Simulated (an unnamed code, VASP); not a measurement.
## CoO: VASP beside the unnamed code

```
Co O
1.0
     2.66125    0.00000    0.00000
     0.00000    2.66125    0.00000
     0.00000    0.00000    2.66125
Co O
1 1
Direct
  0.00000 0.00000 0.00000
  0.50000 0.50000 0.50000
```

Alike in both runs: functional PBE; k mesh 10 × 10 × 10; occupations gaussian, width 0.02 eV; collinear spin; Hubbard terms Co d U = 3.32 eV.

The unnamed code relaxed the structure, and its values are those at the end. VASP's run is a single point on that final structure, the one shown.

```csv
,VASP,unnamed code
version,VASP 6.6.1,unnamed code
potentials or method,"VASP PAW PBE potentials, release 64 (Co_sv, O)","scalar-relativistic, plane waves, PAW"
plane-wave cutoff (eV),700,420
valence electrons in the cell,23,23
```

The unnamed code gave:

```
gap on the k mesh at the Fermi level (eV)                     : 0.87
least direct gap on the mesh (eV)                             : 1.63
pressure (GPa)                                                : 0.0
net moment per atom (μB)                                      : 1.50
size of the moment on the site where the two differ most (μB) : 0.29
```

Estimate VASP's values.

gap on the k mesh at the Fermi level (eV): 0.94; least direct gap on the mesh (eV): 1.77; pressure (GPa): -2.8; net moment per atom (μB): 1.50; size of the moment on the site where the two differ most (μB): 0.26.

Site moments also hang on the region over which each program counts them. The programs project onto different local orbitals, so the same U acts differently, and such runs can settle in different states.

Time and hardware:

- unnamed code: 4.6 s of wall time on 1 thread of an AMD EPYC 9R45 (Zen 5), started by `dft run input.yaml --threads 1 --pin off --max-ram 2560MiB --backend cpu --events-out ev --progress --plain --runs-dir out`.

Each time is that of a single run on a shared host, so it is rough. The unnamed code's time covers its whole relaxation, of 2 steps. The unnamed code was a development build.
